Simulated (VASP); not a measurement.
# ZnBi (Fm-3m) in VASP: a series of runs

The runs below take ZnBi through relaxation of cell and atoms, single point, with LDA.

Everything below comes from runs of VASP 6.6.1. Logs are shortened: lines on timing, memory, paths and dates and some standing lists are left out, and cuts for length are marked.

## Step 1: The cell of the first run

Symmetry: Fm-3m, No. 225, cubic system. The conventional cell has a = 6.030 Å, b = 6.030 Å, c = 6.030 Å, α = 90.00°, β = 90.00°, γ = 90.00°. Within 4.0 Å of Zn (site symmetry m-3m) lie 6 Bi at 3.02 Å. Bi (site symmetry m-3m) has 6 Zn at 3.02 Å within 4.0 Å.

## Step 2: Relaxation of cell and atoms, LDA, target pressure 10 GPa, at which the enthalpy is minimised

Input file INCAR:

```
SYSTEM = ZnBi
  ALGO = Normal
  EDIFF = 1E-7
  EDIFFG = -0.02
  ENCUT = 500
  GGA = CA
  GGA_COMPAT = .False.
  IBRION = 2
  ISIF = 3
  ISMEAR = -1
  LASPH = .True.
  LCHARG = .False.
  LREAL = .False.
  LWAVE = .False.
  NELM = 120
  NELMIN = 4
  NSW = 80
  PREC = Accurate
  PSTRESS = 100.0
  SIGMA = 0.05
```

Input file KPOINTS:

```
k-points
0
Gamma
  7 7 7
  0 0 0
```

Input file POSCAR:

```
ZnBi
1.0
    0.0000000000      3.0150000000      3.0150000000
    3.0150000000      0.0000000000      3.0150000000
    3.0150000000      3.0150000000      0.0000000000
Zn Bi
1 1
Direct
    0.0000000000      0.0000000000      0.0000000000
    0.5000000000      0.5000000000      0.5000000000
```

Potentials or basis: VASP PAW LDA potentials, release 64 (Zn, Bi_d).

Started as:

```bash
> cat potpaw_LDA.64/Zn/POTCAR potpaw_LDA.64/Bi_d/POTCAR > POTCAR
> mpirun -np 1 vasp_std > vasp.out
```

OUTCAR:

```text
SYSTEM = ZnBi
   EDIFF = 1E-7
   EDIFFG = -0.02
   ENCUT = 500
   GGA = CA
   IBRION = 2
   ISIF = 3
   ISMEAR = -1
   LASPH = .True.
   LREAL = .False.
   NELM = 120
   NELMIN = 4
   NSW = 80
   PREC = Accurate
   PSTRESS = 100.0

 ion  position               nearest neighbor table
   1  0.000  0.000  0.000-   2 3.02   2 3.02   2 3.02   2 3.02   2 3.02   2 3.02
   2  0.500  0.500  0.500-   1 3.02   1 3.02   1 3.02   1 3.02   1 3.02   1 3.02

  LATTYP: Found a face centered cubic cell.
 ALAT       =     6.0300000000

  Lattice vectors:

 A1 = (   0.0000000000,   3.0150000000,   3.0150000000)
 A2 = (   3.0150000000,   0.0000000000,   3.0150000000)
 A3 = (   3.0150000000,   3.0150000000,   0.0000000000)

Analysis of symmetry for initial positions (statically):
=====================================================================
 Subroutine PRICEL returns:
 Original cell was already a primitive cell.

 Routine SETGRP: Setting up the symmetry group for a
 face centered cubic supercell.

 Subroutine GETGRP returns: Found 48 space group operations
 (whereof 48 operations were pure point group operations)
 out of a pool of 48 trial point group operations.

The static configuration has the point symmetry O_h .

Analysis of symmetry for dynamics (positions and initial velocities):
=====================================================================
 Subroutine PRICEL returns:
 Original cell was already a primitive cell.

 Routine SETGRP: Setting up the symmetry group for a
 face centered cubic supercell.

 Subroutine GETGRP returns: Found 48 space group operations
 (whereof 48 operations were pure point group operations)
 out of a pool of 48 trial point group operations.

The dynamic configuration has the point symmetry O_h .

 Subroutine INISYM returns: Found 48 space group operations
 (whereof 48 operations are pure point group operations),
 and found     1 'primitive' translations

----------------------------------------------------------------------------------------

                                     Primitive cell

  volume of cell :      54.8141

  direct lattice vectors                    reciprocal lattice vectors
     0.000000000  3.015000000  3.015000000    -0.165837479  0.165837479  0.165837479
     3.015000000  0.000000000  3.015000000     0.165837479 -0.165837479  0.165837479
     3.015000000  3.015000000  0.000000000     0.165837479  0.165837479 -0.165837479

  length of vectors
     4.263853891  4.263853891  4.263853891     0.287238940  0.287238940  0.287238940

  position of ions in fractional coordinates (direct lattice)
     0.000000000  0.000000000  0.000000000
     0.500000000  0.500000000  0.500000000

  ion indices of the primitive-cell ions
   primitive index   ion index
                 1           1
                 2           2

----------------------------------------------------------------------------------------

 KPOINTS: k-points

Automatic generation of k-mesh.
 Grid dimensions read from file:
 generate k-points for:    7    7    7

 Generating k-lattice:

  Cartesian coordinates                     Fractional coordinates (reciprocal lattice)
    -0.023691068  0.023691068  0.023691068     0.142857143  0.000000000  0.000000000
     0.023691068 -0.023691068  0.023691068     0.000000000  0.142857143  0.000000000
     0.023691068  0.023691068 -0.023691068     0.000000000  0.000000000  0.142857143

  Length of vectors
     0.041034134  0.041034134  0.041034134

  Shift w.r.t. Gamma in fractional coordinates (k-lattice)
     0.000000000  0.000000000  0.000000000

 Subroutine IBZKPT returns following result:
 ===========================================

 Found     20 irreducible k-points:

 Following reciprocal coordinates:
            Coordinates               Weight
  0.000000  0.000000  0.000000      1.000000
  0.142857  0.000000  0.000000      8.000000
  0.285714  0.000000  0.000000      8.000000
  0.428571  0.000000  0.000000      8.000000
  0.142857  0.142857  0.000000      6.000000
  0.285714  0.142857  0.000000     24.000000
[... 12 lines left out ...]
 -0.428571  0.428571  0.142857     24.000000
 -0.285714  0.428571  0.142857     24.000000
   k-points           NKPTS =     20   k-points in BZ     NKDIM =     20   number of bands    NBANDS=     17
   number of dos      NEDOS =    301   number of ions     NIONS =      2
   total plane-waves  NPLWV =  32768
   dimension x,y,z NGX =    32 NGY =   32 NGZ =   32
   dimension x,y,z NGXF=    64 NGYF=   64 NGZF=   64
   ions per type =               1   1
   NGX,Y,Z   is equivalent  to a cutoff of  12.48, 12.48, 12.48 a.u.
   NGXF,Y,Z  is equivalent  to a cutoff of  24.95, 24.95, 24.95 a.u.
 SYSTEM =  ZnBi
   PREC   = accura    normal or accurate (medium, high low for compatibility)
   ISTART =      0    job   : 0-new  1-cont  2-samecut
   ICHARG =      2    charge: 1-file 2-atom 10-const
   ISPIN  =      1    spin polarized calculation?
   LNONCOLLINEAR =      F non collinear calculations
   LSORBIT =      F    spin-orbit coupling
   LASPH  =      T    aspherical Exc in radial PAW
   ENCUT  =  500.0 eV  36.75 Ry    6.06 a.u.   7.77  7.77  7.77*2*pi/ulx,y,z
   NELM   =    120;   NELMIN=  4; NELMDL= -5     # of ELM steps
   EDIFF  = 0.1E-06   stopping-criterion for ELM
   LREAL  =      F    real-space projection
   EDIFFG = -.2E-01   stopping-criterion for IOM
   NSW    =     80    number of steps for IOM
   IBRION =      2    ionic relax: 0-MD 1-quasi-New 2-CG
   NFREE  =      1    steps in history (QN), initial steepest desc. (CG)
   ISIF   =      3    stress and relaxation
   ISYM   =      2    0-nonsym 1-usesym 2-fastsym
   POTIM  = 0.5000    time-step for ionic-motion
   TEBEG  =    0.0;   TEEND  =   0.0 temperature during run
   PSTRESS=  100.0 pullay stress
   NELECT =      27.0000    total number of electrons
   NUPDOWN=      -1.0000    fix difference up-down
   EMIN   =  10.00;   EMAX   =-10.00  energy-range for DOS
   EFERMI =   0.00;   METHOD = LEGACY
   ISMEAR =    -1;   SIGMA  =   0.05  broadening in eV -4-tet -1-fermi 0-gaus
   EFERMI_NEDOS =   21; number of points for ismear=-14 and -15
   IALGO  =     38    algorithm
   IMIX   =      4    mixing-type and parameters
     AMIX     =   0.40;   BMIX     =  1.00
     AMIX_MAG =   1.60;   BMIX_MAG =  1.00
  volume/ion in A,a.u.               =      27.41       184.95
  Fermi-wavevector in a.u.,A,eV,Ry     =   1.292901  2.443230 22.743421  1.671594
  Thomas-Fermi vector in A             =   2.424581
   LORBIT       =      0    0 simple, 1 ext, 2 COOP (PROOUT), +10 PAW based schemes
   GGA     = CA    functional components
   LHFCALC =     F    Hartree Fock is set to
   AEXX    =    0.0000 exact exchange contribution
   IVDW    =     0    specifies the selected vdW correction
   LEPSILON=     F    determine dielectric tensor
   LRPA    =     F    only Hartree local field effects (RPA)
 conjugate gradient relaxation of ions
 non-spin polarized calculation
  energy-cutoff  :      500.00
  volume of cell :       54.81
 maximum number of plane-waves:      1411
   NGX = 15   NGY = 15   NGZ = 15

--------------------------------------- Ionic step        1  -------------------------------------------

 number of electron      27.0000005 magnetization

 Free energy of the ion-electron system (eV)
  ---------------------------------------------------
  ext. energy  EPLUGINS =         0.00000000
  ---------------------------------------------------
  free energy    TOTEN  =        -5.85085829 eV

  energy without entropy =       -5.83777606  energy(sigma->0) =       -5.84431718

 E-fermi :   4.1901     XC(G=0): -10.1119

 val. band max:        4.1694961316   @ k =   0.2857   0.1429   0.0000
 cond. band min:       4.2687959792   @ k =   0.4286   0.1429   0.0000
 fundamental gap:      0.0992998476
 Fermi energy:         4.1900592978

 k-point     1 :       0.0000    0.0000    0.0000
  band No.  band energies     occupation
      1     -18.3598      2.00000
      2     -18.3598      2.00000
      3     -18.3450      2.00000
      4     -18.3450      2.00000
      5     -18.3450      2.00000
      6      -7.6795      2.00000
[... 9 lines left out ...]
     16      11.1105      0.00000
     17      11.1107      0.00000
[... 483 lines left out ...]
  FREE ENERGIE OF THE ION-ELECTRON SYSTEM (eV)
  ---------------------------------------------------
  free  energy   TOTEN  =        -5.9500772611 eV

  energy  without entropy=       -5.9383549079  energy(sigma->0) =       -5.94421608

  enthalpy is  TOTEN    =        -3.3682161501 eV   P V=        2.5818611110

--------------------------------------- Ionic step        4  -------------------------------------------

 number of electron      27.0000013 magnetization

 Free energy of the ion-electron system (eV)
  ---------------------------------------------------
  ext. energy  EPLUGINS =         0.00000000
  ---------------------------------------------------
  free energy    TOTEN  =        -5.93524840 eV

  energy without entropy =       -5.92346362  energy(sigma->0) =       -5.92935601

 E-fermi :   7.1935     XC(G=0): -11.5164

 val. band max:        7.1326431997   @ k =  -0.4286   0.4286   0.0000
 cond. band min:       7.2753102431   @ k =   0.4286   0.1429   0.0000
 fundamental gap:      0.1426670434
 Fermi energy:         7.1934797041

 k-point     1 :       0.0000    0.0000    0.0000
  band No.  band energies     occupation
      1     -15.5642      2.00000
      2     -15.5642      2.00000
      3     -15.5272      2.00000
      4     -15.5272      2.00000
      5     -15.5272      2.00000
      6      -6.4902      2.00000
[... 9 lines left out ...]
     16      14.9232      0.00000
     17      15.1971      0.00000
[... 400 lines left out ...]
 POSITION                                       TOTAL-FORCE (eV/Angst)
 -----------------------------------------------------------------------------------
     -0.00000      2.73957      2.73957         0.000000      0.000000     -0.000000
      2.73957      2.73957      2.73957        -0.000000     -0.000000      0.000000
 -----------------------------------------------------------------------------------
    total drift:                               -0.000000     -0.000000      0.000000

  FREE ENERGIE OF THE ION-ELECTRON SYSTEM (eV)
  ---------------------------------------------------
  free  energy   TOTEN  =        -5.9352483992 eV

  energy  without entropy=       -5.9234636191  energy(sigma->0) =       -5.92935601

  enthalpy is  TOTEN    =        -3.3685963191 eV   P V=        2.5666520801

 reached required accuracy - stopping structural energy minimisation
```

Wall time 41 s (1 thread of Intel Xeon 8481C, shared host); peak memory 0.17 GiB.

Results:

```
Free energy                                                : -5.9352 eV
Relaxed volume                                             : 20.56 Å³/atom
Relaxed cell                                               : a = 3.874 Å, b = 3.874 Å, c = 3.874 Å, α = 60.00°, β = 60.00°, γ = 60.00°
Space group after relaxing (to 0.1 Å)                      : Fm-3m (No. 225)
Energy change on relaxing (the run minimises the enthalpy) : -42.2 meV/atom
Ionic steps                                                : 4
Pressure after relaxing                                    : 10.0 GPa
Band gap on the k mesh                                     : zero (an odd number of electrons rules out a gap without spin polarisation)
```

Step by step:
```tsv
step	energy change (eV)	largest force (eV/Å)	pressure (GPa)	volume (Å³)
1	0.0000	0.0000	-7.20	54.81
2	0.7892	0.0000	37.01	34.63
3	-0.0992	0.0000	9.43	41.37
4	-0.0844	0.0000	10.04	41.12
```

Final structure:
```yaml
crystal:
  lattice:
    - [0.00000, 2.73957, 2.73957]
    - [2.73957, 0.00000, 2.73957]
    - [2.73957, 2.73957, 0.00000]
  atoms:
    - { symbol: Zn, position: [0.00000, 0.00000, 0.00000] }
    - { symbol: Bi, position: [0.50000, 0.50000, 0.50000] }
```

Caveat: the cell is relaxed towards a set pressure, so the run minimises the enthalpy, not the energy; the volume moved by over 15 % at a fixed basis, so the end points are rough; spin-orbit coupling is left out, which moves the levels of the heavy elements.

## Step 3: Single point, LDA

This run uses another cell than the first one, of 18.95 Å³/atom.

Input file INCAR:

```
PREC     = Accurate       # precision mode
ENCUT    = 500            # plane-wave cutoff, eV
EDIFF    = 1E-6           # SCF threshold, eV
ISMEAR   = -1             # smearing method
SIGMA    = 0.05           # smearing width, eV
LREAL    = F              # projectors in reciprocal space
LASPH    = T              # aspherical terms in the spheres
NELM     = 120            # most SCF steps
ALGO     = Normal         # electronic algorithm
ISIF     = 2              # what is computed and relaxed
LWAVE    = F              # write WAVECAR
LCHARG   = F              # write CHGCAR
NBANDS   = 20             # bands
GGA_COMPAT= F
```

Input file KPOINTS:

```
regular mesh
0
Gamma
  7 7 7
```

Input file POSCAR:

```
ZnBi
1.0
    0.0000000000      2.6660968905      2.6660968905
    2.6660968905      0.0000000000      2.6660968905
    2.6660968905      2.6660968905      0.0000000000
Zn Bi
1 1
Direct
    0.0000000000      0.0000000000      0.0000000000
    0.5000000000      0.5000000000      0.5000000000
```

Potentials or basis: VASP PAW LDA potentials, release 64 (Zn, Bi_d).

Started as:

```bash
> cat potpaw_LDA.64/Zn/POTCAR potpaw_LDA.64/Bi_d/POTCAR > POTCAR
> mpirun -np 1 vasp_std > vasp.out
```

It took 13 s on 1 thread of Intel Xeon 8481C, shared host; peak memory 0.14 GiB.

Results (log left out):

```yaml
Free_energy: -5.6298 eV
Pressure: 20.5 GPa
Band_gap_on_the_k_mesh: zero (an odd number of electrons rules out a gap without spin polarisation)
```

Levels at points of the mesh, in eV from the Fermi level:
| k point | band 9 | band 10 | band 11 | band 12 | band 13 | band 14 | band 15 | band 16 | band 17 | band 18 |
| --- | --- | --- | --- | --- | --- | --- | --- | --- | --- | --- |
| (0.00, 0.00, 0.00) | -8.05 | -8.03 | -8.03 | 1.32 | 1.32 | 1.32 | 3.11 | 7.55 | 8.29 | 8.29 |

Caveat: the cell stands under pressure; spin-orbit coupling is left out, which moves the levels of the heavy elements.

The gap in the log of VASP goes by the Fermi energy; the results here count the filled bands.